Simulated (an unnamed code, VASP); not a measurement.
**Two plane-wave programs on Al3Ge2Ru**

```
Al Ge Ru
1.0
     4.59297    0.00000    0.00000
    -2.29649    3.97763    0.00000
     0.00000    0.00000    5.45361
Al Ge Ru
3 2 1
Cartesian
  0.0000 0.0000 2.7268
  0.0000 2.6518 0.0000
  0.0000 2.6518 2.7268
  2.2965 1.3259 1.3377
  2.2965 1.3259 4.1159
  0.0000 0.0000 0.0000
```

Change from the starting cell: species swapped into the Eu2Si3Au type (P-6m2, No. 187).

Alike in both runs: task relaxation of cell and atoms; functional PBE; k mesh 12 × 12 × 8; occupations gaussian, width 0.1 eV; no spin polarisation.

|  | VASP | unnamed code |
| --- | --- | --- |
| version | VASP 6.6.1 | unnamed code |
| potentials or method | VASP PAW PBE potentials, release 64 (Al, Ge_d, Ru_pv) | scalar-relativistic, plane waves, PAW |
| plane-wave cutoff (eV) | 600 | 420 |
| valence electrons in the cell | 51 | 53 |

|  | VASP | unnamed code | unnamed code less VASP |
| --- | --- | --- | --- |
| gap on the k mesh at the Fermi level, each at its own relaxed structure (eV) | none | none | - |
| relaxed volume (Å³/atom) | 16.64 | 16.64 | +0.005 |
| relaxed length of the cell vector where the two differ most in proportion (Å) | 4.572 | 4.573 | +0.0009 |

A gap of «none» marks a metal or a gap that the smearing closes. VASP's potentials hold 51 valence electrons a cell and the unnamed code's 53, so a difference there can come from the potentials and not from the codes.

Time and hardware:

- unnamed code: 138 s of wall time on 1 thread of an Arm Neoverse V2, started by `dft run input.yaml --threads 1 --pin off --max-ram 2560MiB --backend cpu --events-out ev --progress --plain --runs-dir out`.

Each time is that of a single run on a shared host, so it is rough. The unnamed code's time covers its whole relaxation, of 5 steps. The unnamed code was a development build.
